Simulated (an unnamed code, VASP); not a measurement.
Li4In in VASP and in the unnamed code

The input INCAR:

```
SYSTEM = Li4In
ALGO = Fast ; EDIFF = 1E-6
ENCUT = 520 ; GGA = PE
ISIF = 2 ; ISMEAR = 0
LASPH = .TRUE. ; LCHARG = .TRUE.
LELF = .TRUE. ; LREAL = .FALSE.
LVHAR = .TRUE. ; LWAVE = .FALSE.
NBANDS = 36 ; NELM = 80
PREC = Accurate ; SIGMA = 0.1
```

Contents of KPOINTS:

```
k-points
0
G
  4 4 4
  0 0 0
```

Contents of POSCAR:

```
Li4In
1.0
    5.1957860430      0.0000000000      0.0000000000
   -0.7028896937      5.1504870825      0.0000000000
   -2.4396908741     -2.3990327890      7.0260654136
Li In
8 2
Direct
    0.4270515453      0.3801602934      0.2011120110
    0.4088749323      0.8844590324      0.6951684479
    0.8292666253      0.4225013117      0.9920129697
    0.8052997916      0.8921116905      0.4878497230
    0.5569469671      0.8879216351      0.0730981211
    0.6053116789      0.4078963958      0.5913383373
    0.1798479460      0.8883580642      0.2949164215
    0.1895809468      0.3663027161      0.7924143023
    0.9803269930      0.9452718056      0.9428223730
    0.0174925735      0.4250170553      0.4292672930
```

Input for the unnamed code:

```yaml
crystal:
  lattice:
    - [5.195786043, 0.0, 0.0]
    - [-0.7028896937, 5.1504870825, 0.0]
    - [-2.4396908741, -2.399032789, 7.0260654136]
  atoms:
    - { symbol: Li, position: [0.4270515453, 0.3801602934, 0.201112011] }
    - { symbol: Li, position: [0.4088749323, 0.8844590324, 0.6951684479] }
    - { symbol: Li, position: [0.8292666253, 0.4225013117, 0.9920129697] }
    - { symbol: Li, position: [0.8052997916, 0.8921116905, 0.487849723] }
    - { symbol: Li, position: [0.5569469671, 0.8879216351, 0.0730981211] }
    - { symbol: Li, position: [0.6053116789, 0.4078963958, 0.5913383373] }
    - { symbol: Li, position: [0.179847946, 0.8883580642, 0.2949164215] }
    - { symbol: Li, position: [0.1895809468, 0.3663027161, 0.7924143023] }
    - { symbol: In, position: [0.980326993, 0.9452718056, 0.942822373] }
    - { symbol: In, position: [0.0174925735, 0.4250170553, 0.429267293] }
basis:
  ecutwfc: 420
kpoints:
  mp_grid: { grid: [4, 4, 4] }
hamiltonian:
  xc: pbe
scf:
  occupations: { method: gaussian, width: 0.1 }
  lower_state_search: "off"
output:
  forces: true
  stress: true
  eigenvalues: true
```

Change from the starting cell: the structure that the rattled cell fell into.

Alike in both runs: task single point; functional PBE; k mesh 4 × 4 × 4; occupations gaussian, width 0.1 eV; no spin polarisation.

```csv
,VASP,unnamed code
version,VASP 6.6.1,unnamed code
potentials or method,"VASP PAW PBE potentials, release 64 (Li_sv, In_d)","scalar-relativistic, plane waves, PAW"
plane-wave cutoff (eV),520,420
valence electrons in the cell,50,50
```

VASP gave:

```
gap on the k mesh at the Fermi level (eV) : none
rms of the force components (eV/Å)        : 0.246
```

Q: Which values does the unnamed code return?

A: gap on the k mesh at the Fermi level (eV): none; rms of the force components (eV/Å): 0.245.

Atom by atom the forces differ by 0.001 eV/Å (rms over components). A gap of «none» marks a metal or a gap that the smearing closes.

Noted on VASP's run: the cutoff is under 1.25 times that of the potentials, so the pressure is a little rough.

Time and hardware:

- unnamed code: 19 s of wall time on 1 thread of an Arm Neoverse V1, started by `dft run input.yaml --threads 1 --pin off --max-ram 2048MiB --backend cpu --events-out ev --progress --plain --runs-dir out`.

Each time is that of a single run on a host shared with other jobs, which can slow it. A time includes anything else that the run computed. The unnamed code was a development build.
